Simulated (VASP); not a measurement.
Ga16As15N (a cell with a defect): single point with PBE

The system is Ga16As15N (a cell with a defect).

```xyz
32
Lattice="-5.6650 5.6650 -5.6650 5.6650 5.6650 5.6650 5.6650 -5.6650 -5.6650" Properties=species:S:1:pos:R:3 pbc="T T T"
Ga    0.2211    0.2271   -0.2290
Ga    5.6332   -2.7984   -2.8458
Ga    5.6565   -0.0253    0.0233
Ga    5.6330    2.8436    2.7960
Ga    2.8375   -2.7981   -5.6411
Ga    2.6080    0.2273   -2.6162
Ga    2.6080    2.6145   -0.2292
Ga    2.8373    5.6395    2.7965
Ga   -0.0315   -0.0252   -5.6647
Ga    0.2206    2.6140   -2.6161
Ga   -0.0312    5.6625    0.0228
Ga    5.6561    2.8664   -2.8687
Ga   -2.8042    2.8438   -5.6413
Ga   -2.8046    5.6395   -2.8455
Ga    2.8607    2.8670   -5.6646
Ga    2.8599    5.6626   -2.8686
As    4.3095   -4.2527   -4.3179
As    4.1841   -1.3490   -1.4308
As    4.1839    1.4285    1.3469
As    4.3098    4.3160    4.2503
As    1.4223   -1.3490   -4.1922
As    1.4224    4.1903    1.3471
As    7.0795    1.4210   -1.4226
As   -1.3552    1.4285   -4.1924
As   -1.3554    4.1903   -1.4307
As    4.1843    1.4122   -4.1927
As    4.1842    4.1904   -1.4147
As   -4.2587    4.3157   -4.3177
As    1.4145    1.4209   -7.0875
As    1.4062    4.1902   -4.1923
As    1.4145    7.0862   -1.4225
N     1.4144    1.4208   -1.4225
```

- Program: VASP 6.6.1
- Task: single point
- Functional: PBE
- Potentials or basis: VASP PAW PBE potentials, release 64 (Ga_d, As, N)
- Cutoff: 520 eV
- k mesh: 1 × 1 × 1, shifted
- Occupations: gaussian, width 0.01 eV
- Spin: collinear spin
- Fixed moment: 1 μB
- Dipole correction: no
- Charge: -1
- Further INCAR settings: LREAL = Auto; ALGO = Normal; EDIFF = 1e-06; NBANDS = 170; NELECT = 289.0

The largest force is 0.012 eV/Å and the net moment is 1.00 μB per cell. The site moments are Ga +0.05, +0.01 (each value once); As +0.01; N +0.06 μB. The valence electrons inside the program's atomic spheres are Ga 11.59, 11.66 (each value once); As 2.84, 2.82 (each value once); N 3.62.

Forces in eV/Å, atoms in the order of the input:
```
Ga  -0.002 -0.001  0.000
Ga   0.000  0.001  0.001
Ga   0.002  0.001 -0.001
Ga   0.002 -0.001  0.000
Ga  -0.002  0.001 -0.002
Ga   0.001 -0.001 -0.003
Ga   0.001  0.002  0.000
Ga  -0.002  0.002 -0.002
Ga   0.000  0.000 -0.003
Ga  -0.002  0.004 -0.004
Ga  -0.001  0.003  0.001
Ga   0.003  0.000 -0.002
Ga  -0.001  0.000 -0.001
Ga  -0.001  0.001  0.000
Ga   0.000 -0.001 -0.002
Ga   0.001  0.003 -0.001
As   0.003 -0.006 -0.004
As  -0.004  0.004 -0.004
As  -0.004  0.006 -0.003
As   0.001  0.003  0.005
As   0.003  0.005  0.003
As   0.006 -0.003 -0.005
As   0.003 -0.009  0.008
As   0.002  0.005  0.003
As   0.003 -0.004 -0.004
As  -0.003 -0.003  0.002
As  -0.004 -0.001  0.005
As  -0.007  0.004 -0.004
As   0.004 -0.007  0.007
As  -0.004 -0.003  0.003
As   0.003 -0.008  0.006
N    0.000  0.001 -0.001
```

Wall time 29 min on 1 thread of Intel Xeon 8259CL, with other jobs on the host, peak memory 1.4 GiB.

Caveat: the k points lie up to 0.78 Å⁻¹ apart; the cell carries a net charge on a neutralising background, which shifts energy and pressure; the total moment is fixed, so each spin has its own Fermi level and the state may be an excited one.
